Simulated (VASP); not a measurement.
A run of VASP 6.6.1:

File INCAR:

```
  PREC = Accurate
  ENCUT = 520
  EDIFF = 1E-6
  ISMEAR = -1
  SIGMA = 0.1
  LREAL = False
  LASPH = True
  NELM = 100
  ALGO = Normal
  ISIF = 2
  LWAVE = False
  LCHARG = True
  GGA = RP
  LELF = True
  LVHAR = True
  NBANDS = 11
```

KPOINTS

```
Automatic mesh
0
Gamma
  15 15 10
```

File POSCAR:

```
Si
1.0
   -2.4429876627      2.4440918107      1.3541102315
    2.4440918107     -2.4429876627      1.3541102315
    2.4456186844      2.4456186844     -1.3520879825
Si
2
Direct
    0.9999999129      0.0000000871      0.0000000000
    0.7500000871      0.2499999129      0.5000000000
```

Potentials or basis: VASP PAW PBE potentials, release 64 (Si).

The run is started by

```bash
$ cat potpaw_PBE.64/Si/POTCAR > POTCAR
$ mpirun -np 1 vasp_std > vasp.out
```

Hardware: 1 thread of Oxide Virtual Turin-like Processor, with other jobs on the host.

Question: How long does it take, and how much memory?

Answer: Run time: 3.7 min on 1 thread of Oxide Virtual Turin-like Processor (shared host), peak memory 0.25 GiB. Counts: scf iterations 10, k points 608.
